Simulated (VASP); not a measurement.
A run of VASP 6.6.1:

The input INCAR:

```
PREC = Accurate
ENCUT = 520
EDIFF = 1E-6
ISMEAR = 0
SIGMA = 0.05
LREAL = False
LASPH = True
NELM = 200
ALGO = Normal
ISIF = 2
LWAVE = False
LCHARG = False
ISPIN = 2
MAGMOM = 0 0 2
LORBIT = 11
LDIPOL = True
IDIPOL = 3
DIPOL = 0.5 0.5 0.324
GGA = PE
IVDW = 12
NBANDS = 27
GGA_COMPAT = False
NELMDL = -8
```

File KPOINTS:

```
regular mesh
0
Gamma
  6 6 1
```

Contents of POSCAR:

```
SnGeC
1.0
    4.3384064002      0.0000000000      0.0000000000
   -2.1692032001      3.7571701546      0.0000000000
    0.0000000000      0.0000000000     17.7770937328
Ge Sn C
1 1 1
Direct
    0.3333333333      0.6666666667      0.2687218622
    0.6666666667      0.3333333333      0.2250086578
    0.5555555556      0.4444444444      0.4774173923
```

Potentials or basis: VASP PAW PBE potentials, release 64 (Ge_d, Sn_d, C).

Command:

```console
$ cat potpaw_PBE.64/Ge_d/POTCAR potpaw_PBE.64/Sn_d/POTCAR potpaw_PBE.64/C/POTCAR > POTCAR
$ mpirun -np 1 vasp_std > vasp.out
```

Hardware: 1 thread of Oxide Virtual Turin-like Processor (shared host).

Task: Estimate the wall time of this run.

Result: It took 12 min on 1 thread of Oxide Virtual Turin-like Processor, with other jobs on the host, peak memory 0.56 GiB. Counts: scf iterations 39, k points 13.
